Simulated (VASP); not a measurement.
Write the native input for VASP 6.6.1 that does the following.

| Item | Value |
| --- | --- |
| Task | electric field gradients |
| Functional | PBE |
| Potentials or basis | VASP PAW PBE potentials, release 64 (Al, N) |
| Cutoff | 520 eV |
| k mesh | 14 × 14 × 14 |
| Occupations | fermi-dirac, width 0.03 eV |
| Spin | no spin polarisation |
| Dipole correction | no |
| Further INCAR settings | ALGO = Normal; EDIFF = 1e-08; NBANDS = 11 |

The structure of AlN (rocksalt type) lies in POSCAR:

```
AlN
1.0
    0.0000000000      2.0201595350      2.0657831516
    2.0201595350      0.0000000000      2.0657831516
    2.0201595350      2.0201595350      0.0000000000
Al N
1 1
Direct
    0.0000000000      0.0000000000      0.0000000000
    0.5000000000      0.5000000000      0.5000000000
```

This cell differs from its parent crystal: z stretched by +1.5 % at fixed volume.

The input as run:

INCAR

```
SYSTEM = AlN
PREC = Accurate ; ENCUT = 520
EDIFF = 1E-8 ; ISMEAR = -1
SIGMA = 0.03 ; LREAL = .False.
LASPH = .True. ; NELM = 120
ALGO = Normal ; ISIF = 2
LWAVE = .False. ; LCHARG = .False.
GGA = PE ; LEFG = .True.
NBANDS = 11 ; GGA_COMPAT = .False.
```

KPOINTS

```
regular mesh
0
Gamma
  14 14 14
  0 0 0
```

Potentials or basis: VASP PAW PBE potentials, release 64 (Al, N).

The run is started by

```console
$ cat potpaw_PBE.64/Al/POTCAR potpaw_PBE.64/N/POTCAR > POTCAR
$ mpirun -np 1 vasp_std > vasp.out
```

Results of the run:

* Pressure: 0.0 GPa
* Band gap on the k mesh: 4.25 eV (least direct gap 5.28 eV)
* Largest electric field gradient by atom: Al +7.9; N +2.5 V/Å²

Caveat: the stress differs along the axes, from -4 to 2 GPa; without QUAD_EFG the Cq values of the log hold for a quadrupole moment of 1 mb, not for the nuclei.

Run time: 25 s on 1 thread of Intel(R) Xeon(R) Platinum 8488C (Sapphire Rapids), with other jobs on the host, peak memory 0.17 GiB.
